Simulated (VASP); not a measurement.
Write the native input for VASP 6.6.1 that does the following.

```
Task                   : single point
Functional             : r2SCAN
Potentials or basis    : VASP PAW PBE potentials, release 64 (Ca_sv, O)
Cutoff                 : 520 eV
k mesh                 : 8 × 8 × 8
Occupations            : gaussian, width 0.01 eV
Spin                   : no spin polarisation
Dipole correction      : no
Further INCAR settings : ALGO = Normal; EDIFF = 1e-06; NBANDS = 15
```

CaO:

```
CELL_PARAMETERS angstrom
2.90321 0.00435 0.00000
0.00435 2.90321 0.00000
0.00000 0.00000 2.90321
ATOMIC_POSITIONS crystal
Ca 0.00000 0.00000 0.00000
O 0.50000 0.50000 0.50000
```

This cell differs from its parent crystal: shear xy strain +0.3%.

These files were run (other wordings do the same):

POSCAR

```
CaO
1.0
    2.9032089648      0.0043548134      0.0000000000
    0.0043548134      2.9032089648      0.0000000000
    0.0000000000      0.0000000000      2.9032089648
Ca O
1 1
Direct
    0.0000000000      0.0000000000      0.0000000000
    0.5000000000      0.5000000000      0.5000000000
```

INCAR.step1

```
SYSTEM = CaO
ALGO = Normal
EDIFF = 1E-4
ENCUT = 520
GGA = PE
ISMEAR = 0
LASPH = .True.
LCHARG = .False.
LREAL = .False.
LWAVE = .True.
NBANDS = 15
NELM = 100
PREC = Accurate
SIGMA = 0.01
```

INCAR.step2

```
SYSTEM = CaO
ALGO = Normal
EDIFF = 1E-6
ENCUT = 520
ISIF = 2
ISMEAR = 0
ISTART = 1
LASPH = .True.
LCHARG = .False.
LMIXTAU = .True.
LREAL = .False.
LWAVE = .False.
METAGGA = R2SCAN
NBANDS = 15
NELM = 100
PREC = Accurate
SIGMA = 0.01
```

KPOINTS

```
k-points
0
Gamma
  8 8 8
  0 0 0
```

Potentials or basis: VASP PAW PBE potentials, release 64 (Ca_sv, O).

Command:

```sh
$ cat potpaw_PBE.64/Ca_sv/POTCAR potpaw_PBE.64/O/POTCAR > POTCAR
$ cp INCAR.step1 INCAR
$ mpirun -np 1 vasp_std > vasp.out
$ cp INCAR.step2 INCAR
$ mpirun -np 1 vasp_std > vasp.out
```

Results of the run:

```yaml
Pressure: 1.0 GPa
Band_gap_on_the_k_mesh: 3.28 eV (least direct gap 3.58 eV)
```

Caveat: the cell differs from its parent crystal (shear xy strain +0.3%); the structure was generated, so it needn't be the stable form of CaO; the PAW data sets were made with another functional, which shifts forces and pressure a little.

It took 91 s on 1 thread of Intel(R) Xeon(R) Platinum 8259CL CPU @ 2.50GHz (Skylake/Cascade Lake) (shared host), peak memory 0.17 GiB.
